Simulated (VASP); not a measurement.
# BaS (Fm-3m) in VASP: a series of runs

Runs on BaS. Level: r2SCAN. Tasks: relaxation of the atoms.

Everything below comes from runs of VASP 6.6.1. Logs are shortened: lines on timing, memory, paths and dates and some standing lists are left out, and cuts for length are marked.

## Step 1: The cell of the first run

It takes space group Fm-3m (No. 225, cubic). Conventional cell: a = 6.339 Å, b = 6.339 Å, c = 6.339 Å, α = 90.00°, β = 90.00°, γ = 90.00°. Within 4.2 Å of Ba (site symmetry m-3m) lie 6 S at 3.17 Å. Within 4.2 Å of S (site symmetry m-3m) lie 6 Ba at 3.17 Å.

## Step 2: Relaxation of the atoms, r2SCAN

Contents of POSCAR:

```
BaS
1.0
    0.0000000000      3.1694207800      3.1694207800
    3.1694207800      0.0000000000      3.1694207800
    3.1694207800      3.1694207800      0.0000000000
Ba S
1 1
Direct
    0.0000000000      0.0000000000      0.0000000000
    0.5000000000      0.5000000000      0.5000000000
```

Contents of INCAR.step1:

```
ALGO = Normal ; EDIFF = 1E-4
ENCUT = 520 ; GGA = PE
ISMEAR = -1 ; LASPH = T
LCHARG = F ; LREAL = F
LWAVE = T ; NELM = 80
PREC = Accurate ; SIGMA = 0.02
```

Contents of INCAR.step2:

```
ALGO = Normal ; EDIFF = 1E-7
EDIFFG = -0.01 ; ENCUT = 520
IBRION = 2 ; ISIF = 2
ISMEAR = -1 ; ISTART = 1
LASPH = T ; LCHARG = F
LMIXTAU = T ; LREAL = F
LWAVE = F ; METAGGA = R2SCAN
NELM = 80 ; NSW = 50
PREC = Accurate ; SIGMA = 0.02
```

Contents of KPOINTS:

```
k-points
0
Gamma
  8 8 8
```

Potentials or basis: VASP PAW PBE potentials, release 64 (Ba_sv, S).

The run is started by

```console
$ cat potpaw_PBE.64/Ba_sv/POTCAR potpaw_PBE.64/S/POTCAR > POTCAR
$ cp INCAR.step1 INCAR
$ mpirun -np 1 vasp_std > vasp.out
$ cp INCAR.step2 INCAR
$ mpirun -np 1 vasp_std > vasp.out
```

OUTCAR:

```text
EDIFF = 1E-7
   EDIFFG = -0.01
   ENCUT = 520
   IBRION = 2
   ISIF = 2
   ISMEAR = -1
   ISTART = 1
   LASPH = T
   LREAL = F
   METAGGA = R2SCAN
   NELM = 80
   NSW = 50
   PREC = Accurate

 ion  position               nearest neighbor table
   1  0.000  0.000  0.000-   2 3.17   2 3.17   2 3.17   2 3.17   2 3.17   2 3.17
   2  0.500  0.500  0.500-   1 3.17   1 3.17   1 3.17   1 3.17   1 3.17   1 3.17

  LATTYP: Found a face centered cubic cell.
 ALAT       =     6.3388415600

  Lattice vectors:

 A1 = (   0.0000000000,   3.1694207800,   3.1694207800)
 A2 = (   3.1694207800,   0.0000000000,   3.1694207800)
 A3 = (   3.1694207800,   3.1694207800,   0.0000000000)

Analysis of symmetry for initial positions (statically):
=====================================================================
 Subroutine PRICEL returns:
 Original cell was already a primitive cell.

 Routine SETGRP: Setting up the symmetry group for a
 face centered cubic supercell.

 Subroutine GETGRP returns: Found 48 space group operations
 (whereof 48 operations were pure point group operations)
 out of a pool of 48 trial point group operations.

The static configuration has the point symmetry O_h .

Analysis of symmetry for dynamics (positions and initial velocities):
=====================================================================
 Subroutine PRICEL returns:
 Original cell was already a primitive cell.

 Routine SETGRP: Setting up the symmetry group for a
 face centered cubic supercell.

 Subroutine GETGRP returns: Found 48 space group operations
 (whereof 48 operations were pure point group operations)
 out of a pool of 48 trial point group operations.

The dynamic configuration has the point symmetry O_h .

 Subroutine INISYM returns: Found 48 space group operations
 (whereof 48 operations are pure point group operations),
 and found     1 'primitive' translations

----------------------------------------------------------------------------------------

                                     Primitive cell

  volume of cell :      63.6751

  direct lattice vectors                    reciprocal lattice vectors
     0.000000000  3.169420780  3.169420780    -0.157757532  0.157757532  0.157757532
     3.169420780  0.000000000  3.169420780     0.157757532 -0.157757532  0.157757532
     3.169420780  3.169420780  0.000000000     0.157757532  0.157757532 -0.157757532

  length of vectors
     4.482237852  4.482237852  4.482237852     0.273244061  0.273244061  0.273244061

  position of ions in fractional coordinates (direct lattice)
     0.000000000  0.000000000  0.000000000
     0.500000000  0.500000000  0.500000000

  ion indices of the primitive-cell ions
   primitive index   ion index
                 1           1
                 2           2

----------------------------------------------------------------------------------------

 KPOINTS: k-points

Automatic generation of k-mesh.
 Grid dimensions read from file:
 generate k-points for:    8    8    8

 Generating k-lattice:

  Cartesian coordinates                     Fractional coordinates (reciprocal lattice)
    -0.019719691  0.019719691  0.019719691     0.125000000  0.000000000  0.000000000
     0.019719691 -0.019719691  0.019719691     0.000000000  0.125000000  0.000000000
     0.019719691  0.019719691 -0.019719691     0.000000000  0.000000000  0.125000000

  Length of vectors
     0.034155508  0.034155508  0.034155508

  Shift w.r.t. Gamma in fractional coordinates (k-lattice)
     0.000000000  0.000000000  0.000000000

 Subroutine IBZKPT returns following result:
 ===========================================

 Found     29 irreducible k-points:

 Following reciprocal coordinates:
            Coordinates               Weight
  0.000000  0.000000  0.000000      1.000000
  0.125000  0.000000  0.000000      8.000000
  0.250000  0.000000  0.000000      8.000000
  0.375000  0.000000  0.000000      8.000000
  0.500000  0.000000  0.000000      4.000000
  0.125000  0.125000  0.000000      6.000000
[... 16 lines left out ...]
  0.500000  0.250000  0.125000     48.000000
 -0.375000  0.250000  0.125000     24.000000
 [... further k-points ...]
   k-points           NKPTS =     29   k-points in BZ     NKDIM =     29   number of bands    NBANDS=     12
   number of dos      NEDOS =    301   number of ions     NIONS =      2
   total plane-waves  NPLWV =  46656
   dimension x,y,z NGX =    36 NGY =   36 NGZ =   36
   dimension x,y,z NGXF=    72 NGYF=   72 NGZF=   72
   ions per type =               1   1
   NGX,Y,Z   is equivalent  to a cutoff of  13.35, 13.35, 13.35 a.u.
   NGXF,Y,Z  is equivalent  to a cutoff of  26.70, 26.70, 26.70 a.u.
 SYSTEM =  unknown system
   PREC   = accura    normal or accurate (medium, high low for compatibility)
   ISTART =      1    job   : 0-new  1-cont  2-samecut
   ICHARG =      0    charge: 1-file 2-atom 10-const
   ISPIN  =      1    spin polarized calculation?
   LNONCOLLINEAR =      F non collinear calculations
   LSORBIT =      F    spin-orbit coupling
   LASPH  =      T    aspherical Exc in radial PAW
   ENCUT  =  520.0 eV  38.22 Ry    6.18 a.u.   8.33  8.33  8.33*2*pi/ulx,y,z
   NELM   =     80;   NELMIN=  2; NELMDL=  0     # of ELM steps
   EDIFF  = 0.1E-06   stopping-criterion for ELM
   LREAL  =      F    real-space projection
   EDIFFG = -.1E-01   stopping-criterion for IOM
   NSW    =     50    number of steps for IOM
   IBRION =      2    ionic relax: 0-MD 1-quasi-New 2-CG
   NFREE  =      1    steps in history (QN), initial steepest desc. (CG)
   ISIF   =      2    stress and relaxation
   ISYM   =      2    0-nonsym 1-usesym 2-fastsym
   POTIM  = 0.5000    time-step for ionic-motion
   TEBEG  =    0.0;   TEEND  =   0.0 temperature during run
   PSTRESS=    0.0 pullay stress
   NELECT =      16.0000    total number of electrons
   NUPDOWN=      -1.0000    fix difference up-down
   EMIN   =  10.00;   EMAX   =-10.00  energy-range for DOS
   EFERMI =   0.00;   METHOD = LEGACY
   ISMEAR =    -1;   SIGMA  =   0.02  broadening in eV -4-tet -1-fermi 0-gaus
   EFERMI_NEDOS =   21; number of points for ismear=-14 and -15
   IALGO  =     38    algorithm
   IMIX   =      4    mixing-type and parameters
     AMIX     =   0.40;   BMIX     =  1.00
     AMIX_MAG =   1.60;   BMIX_MAG =  1.00
  volume/ion in A,a.u.               =      31.84       214.85
  Fermi-wavevector in a.u.,A,eV,Ry     =   1.033059  1.952198 14.520272  1.067210
  Thomas-Fermi vector in A             =   2.167287
   LORBIT       =      0    0 simple, 1 ext, 2 COOP (PROOUT), +10 PAW based schemes
   METAGGA = R2SCAN    functional components
   LHFCALC =     F    Hartree Fock is set to
   AEXX    =    0.0000 exact exchange contribution
   IVDW    =     0    specifies the selected vdW correction
   LEPSILON=     F    determine dielectric tensor
   LRPA    =     F    only Hartree local field effects (RPA)
 conjugate gradient relaxation of ions
 non-spin polarized calculation
  energy-cutoff  :      520.00
  volume of cell :       63.68
 maximum number of plane-waves:      1732
 NGX is ok and might be reduce to    36

 number of electron      15.9999999 magnetization

 Free energy of the ion-electron system (eV)
  ---------------------------------------------------
  ext. energy  EPLUGINS =         0.00000000
  ---------------------------------------------------
  free energy    TOTEN  =       -39.17977325 eV

  energy without entropy =      -39.17977325  energy(sigma->0) =      -39.17977325

 E-fermi :   1.7904     XC(G=0):  -9.1819

 val. band max:        1.3411427348   @ k =   0.0000   0.0000   0.0000
 cond. band min:       3.7638922730   @ k =   0.5000   0.5000   0.0000
 fundamental gap:      2.4227495383
 Fermi energy:         1.7903993988

 k-point     1 :       0.0000    0.0000    0.0000
  band No.  band energies     occupation
      1     -25.3972      2.00000
      2     -10.0274      2.00000
      3     -10.0274      2.00000
      4     -10.0274      2.00000
      5      -9.4928      2.00000
      6       1.3411      2.00000
      7       1.3411      2.00000
      8       1.3411      2.00000
      9       5.6496      0.00000
     10       5.6496      0.00000
     11       5.6496      0.00000
     12       5.6854      0.00000

 k-point     2 :       0.1250    0.0000    0.0000
  band No.  band energies     occupation
      1     -25.3895      2.00000
      2     -10.4301      2.00000
      3     -10.0330      2.00000
      4     -10.0330      2.00000
      5      -9.0753      2.00000
      6       0.9430      2.00000
      7       1.1257      2.00000
      8       1.1257      2.00000
      9       5.6659      0.00000
     10       5.8977      0.00000
     11       5.8977      0.00000
     12       6.2638      0.00000

 k-point     3 :       0.2500    0.0000    0.0000
  band No.  band energies     occupation
      1     -25.3708      2.00000
      2     -10.9193      2.00000
      3     -10.0463      2.00000
      4     -10.0463      2.00000
      5      -8.5480      2.00000
      6       0.1944      2.00000
      7       0.6941      2.00000
      8       0.6941      2.00000
      9       5.8966      0.00000
     10       6.5940      0.00000
     11       6.5940      0.00000
     12       7.4676      0.00000

 k-point     4 :       0.3750    0.0000    0.0000
  band No.  band energies     occupation
      1     -25.3520      2.00000
      2     -11.2528      2.00000
      3     -10.0594      2.00000
      4     -10.0594      2.00000
      5      -8.1723      2.00000
      6      -0.4031      2.00000
      7       0.3417      2.00000
      8       0.3417      2.00000
      9       6.5374      0.00000
     10       7.5999      0.00000
     11       7.5999      0.00000
     12       8.1615      0.00000

 k-point     5 :       0.5000    0.0000    0.0000
  band No.  band energies     occupation
      1     -25.3441      2.00000
      2     -11.3703      2.00000
      3     -10.0648      2.00000
      4     -10.0648      2.00000
      5      -8.0359      2.00000
      6      -0.6249      2.00000
      7       0.2115      2.00000
      8       0.2115      2.00000
      9       7.4583      0.00000
     10       7.5529      0.00000
     11       8.2860      0.00000
     12       8.2860      0.00000
[... 228 lines left out ...]
      1     -25.3289      2.00000
      2     -10.5590      2.00000
      3     -10.2379      2.00000
      4     -10.2379      2.00000
      5      -9.4124      2.00000
      6       0.8472      2.00000
      7       1.2202      2.00000
      8       1.2202      2.00000
      9       3.7639      0.00000
     10       7.9191      0.00000
     11       8.2131      0.00000
     12       9.5132      0.00000

 k-point    22 :       0.3750    0.2500    0.1250
  band No.  band energies     occupation
      1     -25.3573      2.00000
      2     -10.9400      2.00000
      3     -10.1737      2.00000
      4     -10.0779      2.00000
      5      -8.5440      2.00000
      6      -0.0678      2.00000
      7       0.6303      2.00000
      8       1.0513      2.00000
      9       5.1135      0.00000
     10       7.1045      0.00000
     11       7.3872      0.00000
     12       7.9994      0.00000

 k-point    23 :       0.5000    0.2500    0.1250
  band No.  band energies     occupation
      1     -25.3424      2.00000
      2     -11.0788      2.00000
      3     -10.2293      2.00000
      4     -10.1132      2.00000
      5      -8.4260      2.00000
      6      -0.1324      2.00000
      7       0.3946      2.00000
      8       0.8060      2.00000
      9       5.6360      0.00000
     10       7.5717      0.00000
     11       8.1005      0.00000
     12       8.3395      0.00000

 k-point    24 :      -0.3750    0.2500    0.1250
  band No.  band energies     occupation
      1     -25.3362      2.00000
      2     -11.1331      2.00000
      3     -10.2387      2.00000
      4     -10.1406      2.00000
      5      -8.3819      2.00000
      6      -0.1596      2.00000
      7       0.4562      2.00000
      8       0.5472      2.00000
      9       6.5117      0.00000
     10       6.7057      0.00000
     11       8.6464      0.00000
     12       8.9881      0.00000

 [... further k-points ...]

------------------------ aborting loop because EDIFF is reached ----------------------------------------

  FORCE on cell =-STRESS in cart. coord.  units (eV):
  Direction    XX          YY          ZZ          XY          YZ          ZX
  --------------------------------------------------------------------------------------
  -------------------------------------------------------------------------------------
  Total        1.0427294      1.0427294      1.0427294      0.0000000      0.0000000     -0.0000000
  in kB       26.2368994     26.2368994     26.2368994      0.0000000      0.0000000     -0.0000000
  external PRESSURE =      26.2368994 kB  Pullay stress =       0.0000000 kB

 VOLUME and BASIS-vectors are now :
 -----------------------------------------------------------------------------
  energy-cutoff  :      520.00
  volume of cell :       63.68
      direct lattice vectors                 reciprocal lattice vectors
     0.000000000  3.169420780  3.169420780    -0.157757532  0.157757532  0.157757532
     3.169420780  0.000000000  3.169420780     0.157757532 -0.157757532  0.157757532
     3.169420780  3.169420780  0.000000000     0.157757532  0.157757532 -0.157757532

 POSITION                                       TOTAL-FORCE (eV/Angst)
 -----------------------------------------------------------------------------------
      0.00000      0.00000      0.00000         0.000000      0.000000      0.000000
      3.16942      3.16942      3.16942        -0.000000     -0.000000     -0.000000
 -----------------------------------------------------------------------------------
    total drift:                                0.000000      0.000000      0.000000

  FREE ENERGIE OF THE ION-ELECTRON SYSTEM (eV)
  ---------------------------------------------------
  free  energy   TOTEN  =       -39.1797732476 eV

  energy  without entropy=      -39.1797732476  energy(sigma->0) =      -39.17977325

 reached required accuracy - stopping structural energy minimisation
```

Run time: 2.4 min. Hardware: 1 thread of Oxide Virtual Turin-like, shared host; peak memory 0.19 GiB.

Results:

```yaml
Free_energy: -39.1798 eV
Pressure_after_relaxing: 2.6 GPa
Band_gap_on_the_k_mesh: 2.42 eV (least direct gap 2.54 eV)
```

Final structure:
```xyz
2
Lattice="0.0000 3.1694 3.1694 3.1694 0.0000 3.1694 3.1694 3.1694 0.0000" Properties=species:S:1:pos:R:3 pbc="T T T"
Ba    0.0000    0.0000    0.0000
S     3.1694    3.1694    3.1694
```

Levels at points of the mesh, in eV from the valence-band top:
```
           k point  band 5  band 6  band 7  band 8  band 9  band 10  band 11  band 12
(0.00, 0.00, 0.00)  -10.83    0.00    0.00    0.00    4.31     4.31     4.31     4.34
(0.50, 0.00, 0.00)   -9.38   -1.97   -1.13   -1.13    6.12     6.21     6.94     6.94
(0.50, 0.50, 0.00)  -10.75   -0.49   -0.12   -0.12    2.42     6.58     6.87     8.17
```

Caveat: the relaxation stopped at its first step, so nothing moved; the PAW data sets were made with another functional, which shifts forces and pressure a little; spin-orbit coupling is left out, which moves the levels of the heavy elements.

## Step 3: Relaxation of the atoms, r2SCAN

This run uses another cell than the first one, of 32.50 Å³/atom.

Contents of POSCAR:

```
BaS
1.0
    0.0000000000      3.1912795500      3.1912795500
    3.1912795500      0.0000000000      3.1912795500
    3.1912795500      3.1912795500      0.0000000000
Ba S
1 1
Direct
    0.0000000000      0.0000000000      0.0000000000
    0.5000000000      0.5000000000      0.5000000000
```

Contents of INCAR.step1:

```
SYSTEM = BaS
PREC = Accurate ; ENCUT = 520
ISMEAR = -1 ; SIGMA = 0.02
LREAL = .False. ; LASPH = .True.
NELM = 100 ; GGA = PE
ALGO = Normal ; EDIFF = 1E-4
LWAVE = .True. ; LCHARG = .False.
```

Contents of INCAR.step2:

```
SYSTEM = BaS
PREC = Accurate ; ENCUT = 520
EDIFF = 1E-6 ; ISMEAR = -1
SIGMA = 0.02 ; LREAL = .False.
LASPH = .True. ; NELM = 100
ALGO = Normal ; ISIF = 2
LWAVE = .False. ; LCHARG = .False.
METAGGA = R2SCAN ; LMIXTAU = .True.
IBRION = 2 ; NSW = 50
EDIFFG = -0.01 ; ISTART = 1
```

Contents of KPOINTS:

```
Automatic mesh
0
Gamma
  8 8 8
  0 0 0
```

Potentials or basis: VASP PAW PBE potentials, release 64 (Ba_sv, S).

The run is started by

```console
$ cat potpaw_PBE.64/Ba_sv/POTCAR potpaw_PBE.64/S/POTCAR > POTCAR
$ cp INCAR.step1 INCAR
$ mpirun -np 1 vasp_std > vasp.out
$ cp INCAR.step2 INCAR
$ mpirun -np 1 vasp_std > vasp.out
```

Wall time 2.2 min (1 thread of Oxide Virtual Turin-like, shared host); peak memory 0.19 GiB.

Results (log left out):

```yaml
Free_energy: -39.1970 eV
Pressure_after_relaxing: 1.5 GPa
Band_gap_on_the_k_mesh: 2.46 eV (least direct gap 2.59 eV)
```

Final structure:
```cif
data_structure
_symmetry_space_group_name_H-M 'P 1'
_symmetry_Int_Tables_number 1
_cell_length_a 4.5132
_cell_length_b 4.5132
_cell_length_c 4.5132
_cell_angle_alpha 60.000
_cell_angle_beta 60.000
_cell_angle_gamma 60.000
_cell_volume 65.00
loop_
_atom_site_label
_atom_site_type_symbol
_atom_site_fract_x
_atom_site_fract_y
_atom_site_fract_z
_atom_site_occupancy
Ba1 Ba 0.00000 0.00000 0.00000 1
S1 S 0.50000 0.50000 0.50000 1
```

Levels at points of the mesh, in eV from the valence-band top:
| k point | band 5 | band 6 | band 7 | band 8 | band 9 | band 10 | band 11 | band 12 |
| --- | --- | --- | --- | --- | --- | --- | --- | --- |
| (0.00, 0.00, 0.00) | -10.80 | 0.00 | 0.00 | 0.00 | 4.23 | 4.31 | 4.31 | 4.31 |
| (0.50, 0.00, 0.00) | -9.45 | -1.92 | -1.09 | -1.09 | 6.04 | 6.15 | 6.86 | 6.86 |
| (0.50, 0.50, 0.00) | -10.72 | -0.52 | -0.13 | -0.13 | 2.46 | 6.53 | 6.74 | 8.06 |

Caveat: the relaxation stopped at its first step, so nothing moved; the PAW data sets were made with another functional, which shifts forces and pressure a little; spin-orbit coupling is left out, which moves the levels of the heavy elements. A k mesh can miss the band edges.
